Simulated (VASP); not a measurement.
# TiSn2Te4 (P6mm) in VASP: single point with PBE

Aim: the single point of TiSn2Te4 with PBE.

Program: VASP 6.6.1. These are calculated values, not measurements. Logs are shortened: lines on timing, memory, paths and dates and some standing lists are left out, and cuts for length are marked.

## Step 1: The cell of the first run

The structure is hexagonal, space group P6mm (No. 183). The conventional cell has a = 5.350 Å, b = 5.350 Å, c = 8.439 Å, α = 90.00°, β = 90.00°, γ = 120.00°. Within 3.7 Å of Ti (site symmetry 6mm) lie 2 Sn at 2.82 Å and 6 Te at 3.09 Å. Sn (site symmetry 6mm) has 1 Sn at 2.81 Å and 1 Ti at 2.82 Å and 6 Te at 3.39 Å within 3.7 Å. Within 3.7 Å of Sn (site symmetry 6mm) lie 1 Sn at 2.81 Å and 1 Ti at 2.82 Å and 6 Te at 3.40 Å. Te (site symmetry 3m) has 5 Te at 3.09 to 4.23 Å and 3 Ti at 3.09 Å and 6 Sn at 4.18 Å within 4.3 Å. Te (site symmetry 3m) has 5 Te at 3.09 to 4.23 Å and 6 Sn at 3.39 to 3.40 Å within 4.3 Å.

The cell was generated, and may not be a known phase.

## Step 2: Single point, PBE

INCAR reads:

```
SYSTEM = TiSn2Te4
  PREC = Accurate
  ENCUT = 500
  EDIFF = 1E-6
  ISMEAR = 0
  SIGMA = 0.2
  LREAL = .FALSE.
  LASPH = .TRUE.
  NELM = 120
  ALGO = Normal
  ISIF = 2
  LWAVE = .FALSE.
  LCHARG = .FALSE.
  GGA = PE
  NBANDS = 41
  GGA_COMPAT = .FALSE.
```

KPOINTS reads:

```
regular mesh
0
G
  4 4 2
  0 0 0
```

POSCAR reads:

```
TiSn2Te4
1.0
    5.3496652750      0.0000000000      0.0000000000
   -2.6748326375      4.6329460299      0.0000000000
    0.0000000000      0.0000000000      8.4393968367
Ti Sn Te
1 2 4
Direct
    0.0000000000      0.0000000000      0.4561831709
    0.0000000000      0.0000000000      0.7901158580
    0.0000000000      0.0000000000      0.1226174241
    0.3333333333      0.6666666667      0.4562181817
    0.6666666667      0.3333333333      0.4562181817
    0.3333333333      0.6666666667      0.9545704818
    0.6666666667      0.3333333333      0.9545704818
```

Potentials or basis: VASP PAW PBE potentials, release 64 (Ti_sv, Sn_d, Te).

Started as:

```bash
cat potpaw_PBE.64/Ti_sv/POTCAR potpaw_PBE.64/Sn_d/POTCAR potpaw_PBE.64/Te/POTCAR > POTCAR
mpirun -np 1 vasp_std > vasp.out
```

OUTCAR:

```text
SYSTEM = TiSn2Te4
   PREC = Accurate
   ENCUT = 500
   EDIFF = 1E-6
   ISMEAR = 0
   LREAL = .FALSE.
   LASPH = .TRUE.
   NELM = 120
   ISIF = 2
   GGA = PE

 ion  position               nearest neighbor table
   1  0.000  0.000  0.456-   3 2.82   2 2.82   4 3.09   5 3.09   5 3.09   4 3.09   5 3.09   4 3.09

   2  0.000  0.000  0.790-   3 2.81   1 2.82   6 3.39   7 3.39   7 3.39   6 3.39   7 3.39   6 3.39

   3  0.000  0.000  0.123-   2 2.81   1 2.82   6 3.40   7 3.40   7 3.40   6 3.40   7 3.40   6 3.40

   4  0.333  0.667  0.456-   5 3.09   5 3.09   5 3.09   1 3.09   1 3.09   1 3.09
   5  0.667  0.333  0.456-   4 3.09   4 3.09   4 3.09   1 3.09   1 3.09   1 3.09
   6  0.333  0.667  0.955-   7 3.09   7 3.09   7 3.09   2 3.39   2 3.39   2 3.39   3 3.40   3 3.40
                             3 3.40
   7  0.667  0.333  0.955-   6 3.09   6 3.09   6 3.09   2 3.39   2 3.39   2 3.39   3 3.40   3 3.40
                             3 3.40

  LATTYP: Found a hexagonal cell.
 ALAT       =     5.3496652750
 C/A-ratio  =     1.5775560531

  Lattice vectors:

 A1 = (   5.3496652750,   0.0000000000,   0.0000000000)
 A2 = (  -2.6748326375,   4.6329460299,   0.0000000000)
 A3 = (   0.0000000000,   0.0000000000,   8.4393968367)

Analysis of symmetry for initial positions (statically):
=====================================================================
 Subroutine PRICEL returns:
 Original cell was already a primitive cell.

 Routine SETGRP: Setting up the symmetry group for a
 hexagonal supercell.

 Subroutine GETGRP returns: Found 12 space group operations
 (whereof 12 operations were pure point group operations)
 out of a pool of 24 trial point group operations.

The static configuration has the point symmetry C_6v.

Analysis of symmetry for dynamics (positions and initial velocities):
=====================================================================
 Subroutine PRICEL returns:
 Original cell was already a primitive cell.

 Routine SETGRP: Setting up the symmetry group for a
 hexagonal supercell.

 Subroutine GETGRP returns: Found 12 space group operations
 (whereof 12 operations were pure point group operations)
 out of a pool of 24 trial point group operations.

The dynamic configuration has the point symmetry C_6v.

 Subroutine INISYM returns: Found 12 space group operations
 (whereof 12 operations are pure point group operations),
 and found     1 'primitive' translations

----------------------------------------------------------------------------------------

                                     Primitive cell

  volume of cell :     209.1680

  direct lattice vectors                    reciprocal lattice vectors
     5.349665275  0.000000000  0.000000000     0.186927583  0.107922690  0.000000000
    -2.674832638  4.632946030  0.000000000     0.000000000  0.215845381  0.000000000
     0.000000000  0.000000000  8.439396837     0.000000000  0.000000000  0.118491880

  length of vectors
     5.349665275  5.349665275  8.439396837     0.215845381  0.215845381  0.118491880

  position of ions in fractional coordinates (direct lattice)
     0.000000000  0.000000000  0.456183171
     0.000000000  0.000000000  0.790115858
     0.000000000  0.000000000  0.122617424
     0.333333333  0.666666667  0.456218182
     0.666666667  0.333333333  0.456218182
     0.333333333  0.666666667  0.954570482
     0.666666667  0.333333333  0.954570482

  ion indices of the primitive-cell ions
   primitive index   ion index
                 1           1
                 2           2
                 3           3
                 4           4
                 5           5
                 6           6
                 7           7

----------------------------------------------------------------------------------------

 KPOINTS: regular mesh

Automatic generation of k-mesh.
 Grid dimensions read from file:
 generate k-points for:    4    4    2

 Generating k-lattice:

  Cartesian coordinates                     Fractional coordinates (reciprocal lattice)
     0.046731896  0.026980673  0.000000000     0.250000000  0.000000000  0.000000000
     0.000000000  0.053961345  0.000000000     0.000000000  0.250000000  0.000000000
     0.000000000  0.000000000  0.059245940     0.000000000  0.000000000  0.500000000

  Length of vectors
     0.053961345  0.053961345  0.059245940

  Shift w.r.t. Gamma in fractional coordinates (k-lattice)
     0.000000000  0.000000000  0.000000000

 Subroutine IBZKPT returns following result:
 ===========================================

 Found      8 irreducible k-points:

 Following reciprocal coordinates:
            Coordinates               Weight
  0.000000  0.000000  0.000000      1.000000
  0.250000  0.000000  0.000000      6.000000
  0.500000  0.000000  0.000000      3.000000
  0.250000  0.250000  0.000000      6.000000
  0.000000  0.000000  0.500000      1.000000
  0.250000  0.000000  0.500000      6.000000
  0.500000  0.000000  0.500000      3.000000
  0.250000  0.250000  0.500000      6.000000
   k-points           NKPTS =      8   k-points in BZ     NKDIM =      8   number of bands    NBANDS=     41
   number of dos      NEDOS =    301   number of ions     NIONS =      7
   total plane-waves  NPLWV = 102400
   dimension x,y,z NGX =    40 NGY =   40 NGZ =   64
   dimension x,y,z NGXF=    80 NGYF=   80 NGZF=  128
   ions per type =               1   2   4
   NGX,Y,Z   is equivalent  to a cutoff of  12.43, 12.43, 12.61 a.u.
   NGXF,Y,Z  is equivalent  to a cutoff of  24.86, 24.86, 25.21 a.u.
 SYSTEM =  TiSn2Te4
   PREC   = accura    normal or accurate (medium, high low for compatibility)
   ISTART =      0    job   : 0-new  1-cont  2-samecut
   ICHARG =      2    charge: 1-file 2-atom 10-const
   ISPIN  =      1    spin polarized calculation?
   LNONCOLLINEAR =      F non collinear calculations
   LSORBIT =      F    spin-orbit coupling
   LASPH  =      T    aspherical Exc in radial PAW
   ENCUT  =  500.0 eV  36.75 Ry    6.06 a.u.   9.75  9.75 15.39*2*pi/ulx,y,z
   NELM   =    120;   NELMIN=  2; NELMDL= -5     # of ELM steps
   EDIFF  = 0.1E-05   stopping-criterion for ELM
   LREAL  =      F    real-space projection
   EDIFFG = 0.1E-04   stopping-criterion for IOM
   NSW    =      0    number of steps for IOM
   IBRION =     -1    ionic relax: 0-MD 1-quasi-New 2-CG
   NFREE  =      0    steps in history (QN), initial steepest desc. (CG)
   ISIF   =      2    stress and relaxation
   ISYM   =      2    0-nonsym 1-usesym 2-fastsym
   POTIM  = 0.5000    time-step for ionic-motion
   TEBEG  =    0.0;   TEEND  =   0.0 temperature during run
   PSTRESS=    0.0 pullay stress
   NELECT =      64.0000    total number of electrons
   NUPDOWN=      -1.0000    fix difference up-down
   EMIN   =  10.00;   EMAX   =-10.00  energy-range for DOS
   EFERMI =   0.00;   METHOD = LEGACY
   ISMEAR =     0;   SIGMA  =   0.20  broadening in eV -4-tet -1-fermi 0-gaus
   EFERMI_NEDOS =   21; number of points for ismear=-14 and -15
   IALGO  =     38    algorithm
   IMIX   =      4    mixing-type and parameters
     AMIX     =   0.40;   BMIX     =  1.00
     AMIX_MAG =   1.60;   BMIX_MAG =  1.00
  volume/ion in A,a.u.               =      29.88       201.65
  Fermi-wavevector in a.u.,A,eV,Ry     =   1.103155  2.084660 16.557613  1.216950
  Thomas-Fermi vector in A             =   2.239608
   LORBIT       =      0    0 simple, 1 ext, 2 COOP (PROOUT), +10 PAW based schemes
   GGA     = PE    functional components
   LHFCALC =     F    Hartree Fock is set to
   AEXX    =    0.0000 exact exchange contribution
   IVDW    =     0    specifies the selected vdW correction
   LEPSILON=     F    determine dielectric tensor
   LRPA    =     F    only Hartree local field effects (RPA)
 non-spin polarized calculation
 Gauss-broadening in eV      SIGMA  =   0.20
  energy-cutoff  :      500.00
  volume of cell :      209.17
 maximum number of plane-waves:      5346
 NGX is ok and might be reduce to    40

 number of electron      63.9999988 magnetization

 Free energy of the ion-electron system (eV)
  ---------------------------------------------------
  ext. energy  EPLUGINS =         0.00000000
  ---------------------------------------------------
  free energy    TOTEN  =       -27.38288513 eV

  energy without entropy =      -27.26517200  energy(sigma->0) =      -27.32402857

 E-fermi :   6.5621     XC(G=0):  -9.5850

 val. band max:        6.5309091896   @ k =   0.0000   0.0000   0.5000
 cond. band min:       6.6238229007   @ k =   0.2500   0.2500   0.5000
 fundamental gap:      0.0929137111
 Fermi energy:         6.5620778594

 k-point     1 :       0.0000    0.0000    0.0000
  band No.  band energies     occupation
      1     -51.0379      2.00000
      2     -27.3386      2.00000
      3     -27.2710      2.00000
      4     -27.2710      2.00000
      5     -15.1194      2.00000
      6     -15.0397      2.00000
[... 33 lines left out ...]
     40       8.5078      0.00000
     41       9.9165      0.00000

 k-point     2 :       0.2500    0.0000    0.0000
  band No.  band energies     occupation
      1     -51.0379      2.00000
      2     -27.3386      2.00000
      3     -27.2716      2.00000
      4     -27.2711      2.00000
      5     -15.1191      2.00000
      6     -15.0401      2.00000
[... 33 lines left out ...]
     40       9.1205      0.00000
     41       9.3000      0.00000

 k-point     3 :       0.5000    0.0000    0.0000
  band No.  band energies     occupation
      1     -51.0379      2.00000
      2     -27.3386      2.00000
      3     -27.2721      2.00000
      4     -27.2713      2.00000
      5     -15.1189      2.00000
      6     -15.0405      2.00000
[... 33 lines left out ...]
     40       8.9453      0.00000
     41       9.4780      0.00000

 k-point     4 :       0.2500    0.2500    0.0000
  band No.  band energies     occupation
      1     -51.0379      2.00000
      2     -27.3385      2.00000
      3     -27.2719      2.00000
      4     -27.2715      2.00000
      5     -15.1189      2.00000
      6     -15.0399      2.00000
[... 33 lines left out ...]
     40       9.1270      0.00000
     41       9.1440      0.00000

 k-point     5 :       0.0000    0.0000    0.5000
  band No.  band energies     occupation
      1     -51.0379      2.00000
      2     -27.3386      2.00000
      3     -27.2710      2.00000
      4     -27.2710      2.00000
      5     -15.1120      2.00000
      6     -15.0397      2.00000
[... 33 lines left out ...]
     40       8.2388      0.00000
     41       8.9167      0.00000

 k-point     6 :       0.2500    0.0000    0.5000
  band No.  band energies     occupation
      1     -51.0379      2.00000
      2     -27.3386      2.00000
      3     -27.2716      2.00000
      4     -27.2711      2.00000
      5     -15.1117      2.00000
      6     -15.0401      2.00000
[... 33 lines left out ...]
     40       8.8829      0.00000
     41       9.5648      0.00000

 k-point     7 :       0.5000    0.0000    0.5000
  band No.  band energies     occupation
      1     -51.0379      2.00000
      2     -27.3386      2.00000
      3     -27.2721      2.00000
      4     -27.2713      2.00000
      5     -15.1114      2.00000
      6     -15.0405      2.00000
[... 33 lines left out ...]
     40       9.0520      0.00000
     41       9.9905      0.00000

 k-point     8 :       0.2500    0.2500    0.5000
  band No.  band energies     occupation
      1     -51.0379      2.00000
      2     -27.3386      2.00000
      3     -27.2719      2.00000
      4     -27.2715      2.00000
      5     -15.1114      2.00000
      6     -15.0399      2.00000
[... 33 lines left out ...]
     40       9.2347      0.00000
     41       9.4130      0.00000

------------------------ aborting loop because EDIFF is reached ----------------------------------------

  FORCE on cell =-STRESS in cart. coord.  units (eV):
  Direction    XX          YY          ZZ          XY          YZ          ZX
  --------------------------------------------------------------------------------------
  -------------------------------------------------------------------------------------
  Total       -0.0387903     -0.0387903      0.1646657      0.0000000      0.0000000     -0.0000000
  in kB       -0.2971248     -0.2971248      1.2613005      0.0000000      0.0000000     -0.0000000
  external PRESSURE =       0.2223503 kB  Pullay stress =       0.0000000 kB

 VOLUME and BASIS-vectors are now :
 -----------------------------------------------------------------------------
  energy-cutoff  :      500.00
  volume of cell :      209.17
      direct lattice vectors                 reciprocal lattice vectors
     5.349665275  0.000000000  0.000000000     0.186927583  0.107922690  0.000000000
    -2.674832638  4.632946030  0.000000000     0.000000000  0.215845381  0.000000000
     0.000000000  0.000000000  8.439396837     0.000000000  0.000000000  0.118491880

 POSITION                                       TOTAL-FORCE (eV/Angst)
 -----------------------------------------------------------------------------------
      0.00000      0.00000      3.84991        -0.000000      0.000000     -0.000119
      0.00000      0.00000      6.66810        -0.000000     -0.000000      0.003713
      0.00000      0.00000      1.03482        -0.000000     -0.000000     -0.015544
     -0.00000      3.08863      3.85021         0.000000     -0.000000     -0.002687
      2.67483      1.54432      3.85021        -0.000000     -0.000000     -0.002687
     -0.00000      3.08863      8.05600         0.000000     -0.000000      0.008663
      2.67483      1.54432      8.05600        -0.000000     -0.000000      0.008663
 -----------------------------------------------------------------------------------
    total drift:                                0.000000      0.000000      0.000281

  FREE ENERGIE OF THE ION-ELECTRON SYSTEM (eV)
  ---------------------------------------------------
  free  energy   TOTEN  =       -27.3828851298 eV

  energy  without entropy=      -27.2651720049  energy(sigma->0) =      -27.32402857
```

Run time: 2.8 min. Hardware: 1 thread of Intel Xeon (Emerald Rapids), shared host; peak memory 0.34 GiB.

Results:

| Quantity | Value |
| --- | --- |
| Free energy | -27.3829 eV |
| Pressure | 0.0 GPa |
| Largest force | 0.016 eV/Å |
| Band gap on the k mesh | zero (bands 32 and 33 overlap by 0.48 eV) |

Forces in eV/Å, atoms in the order of the input:
```
Ti   0.000  0.000  0.000
Sn   0.000  0.000  0.004
Sn   0.000  0.000 -0.016
Te   0.000  0.000 -0.003
Te   0.000  0.000 -0.003
Te   0.000  0.000  0.009
Te   0.000  0.000  0.009
```

Caveat: the k points lie up to 0.37 Å⁻¹ apart; spin-orbit coupling is left out, which moves the levels of the heavy elements.

The gap in the log of VASP goes by the Fermi energy; the results here count the filled bands.